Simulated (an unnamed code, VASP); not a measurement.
# C: VASP beside the unnamed code

```xyz
4
Lattice="2.4892 0.0000 0.0000 -1.2446 2.1557 0.0000 0.0000 0.0000 4.0945" Properties=species:S:1:pos:R:3 pbc="T T T"
C     0.0000    1.4372   -0.0011
C     1.2446    0.7186    2.0462
C     0.0000    1.4372    1.5325
C     1.2446    0.7186    3.5797
```

Change from the starting cell: strained cell.

Alike in both runs: functional LDA; k mesh 9 × 9 × 6; occupations gaussian, width 0.02 eV; no spin polarisation.

The unnamed code relaxed the structure, and its values are those at the end. VASP's run is a single point on that final structure, the one shown.

|  | VASP | unnamed code |
| --- | --- | --- |
| version | VASP 6.6.1 | unnamed code |
| potentials or method | VASP PAW LDA potentials, release 64 (C_h), cutoff 910 eV | scalar-relativistic, plane waves, PAW |
| valence electrons in the cell | 16 | 16 |

The unnamed code gave:

```
gap on the k mesh at the Fermi level (eV) : 3.04
least direct gap on the mesh (eV)         : 4.83
```

Q: Which values does VASP return?

A: gap on the k mesh at the Fermi level (eV): 3.02; least direct gap on the mesh (eV): 4.82.

LDA's correlation is that of Perdew and Zunger in VASP and of Perdew and Wang (1992) in the unnamed code. The unnamed code's warnings: stress scf threshold loose.

Noted on VASP's run: the cutoff is short for stress, so the pressure is rough.

Run times:

|  | VASP | unnamed code |
| --- | --- | --- |
| wall time | not given | 1 s |
| run on | 1 core | 4 threads |
| processor | Intel Xeon Platinum 8375C (Ice Lake) | Arm Neoverse V1 |
| launch command | `mpirun -np 1 vasp_std > vasp.out` | `dft run input.yaml --threads 4 --pin off --max-ram 10240MiB --backend cpu --events-out ev --progress --plain --runs-dir out` |

Each run was timed once on a host shared with other jobs, which can slow it. The unnamed code's time covers its whole relaxation, of 3 steps. The unnamed code was a development build.
